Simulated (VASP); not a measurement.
Write the native input for VASP 6.6.1 that does the following.

| Item | Value |
| --- | --- |
| Task | single point |
| Functional | PBE |
| Potentials or basis | VASP PAW PBE potentials, release 64 (Mg, Si, N) |
| Cutoff | 600 eV |
| k mesh | 4 × 4 × 4 |
| Occupations | gaussian, width 0.2 eV |
| Spin | no spin polarisation |
| Dipole correction | no |
| Further INCAR settings | ALGO = Normal; EDIFF = 1e-06; NBANDS = 23 |

The structure of MgSi4N2 lies in POSCAR:

```
MgSi4N2
1.0
    2.5506074912      1.4725939234      5.0635283699
   -2.5506074912      1.4725939234      5.0635283699
    0.0000000000     -2.9451878414      5.0635283715
Mg Si N
1 4 2
Direct
    0.5000000000      0.5000000000      0.5000000000
    0.5000000000      0.5000000000      0.0000000000
    0.0000000000      0.5000000000      0.5000000000
    0.5000000000      0.0000000000      0.5000000000
    0.0000000000      0.0000000000      0.0000000000
    0.1111759828      0.1111759828      0.1111759828
    0.8888240172      0.8888240172      0.8888240172
```

The cell was generated, and may not be a known phase.

One way to write it, as run:

INCAR

```
SYSTEM = MgSi4N2
  ALGO = Normal
  EDIFF = 1E-6
  ENCUT = 600
  GGA = PE
  GGA_COMPAT = .FALSE.
  ISIF = 2
  ISMEAR = 0
  LASPH = .TRUE.
  LCHARG = .FALSE.
  LREAL = .FALSE.
  LWAVE = .FALSE.
  NBANDS = 23
  NELM = 120
  PREC = Accurate
  SIGMA = 0.2
```

KPOINTS

```
k-points
0
G
  4 4 4
  0 0 0
```

Potentials or basis: VASP PAW PBE potentials, release 64 (Mg, Si, N).

The run is started by

```console
$ cat potpaw_PBE.64/Mg/POTCAR potpaw_PBE.64/Si/POTCAR potpaw_PBE.64/N/POTCAR > POTCAR
$ mpirun -np 1 vasp_std > vasp.out
```

Results of the run:

The pressure is -0.2 GPa. The largest force is 0.043 eV/Å and the band gap on the k mesh is zero (bands 14 and 15 overlap by 0.41 eV).

Caveat: the k points lie up to 0.37 Å⁻¹ apart.

Wall time 68 s on 1 thread of Intel Xeon 8481C (shared host), peak memory 0.33 GiB.
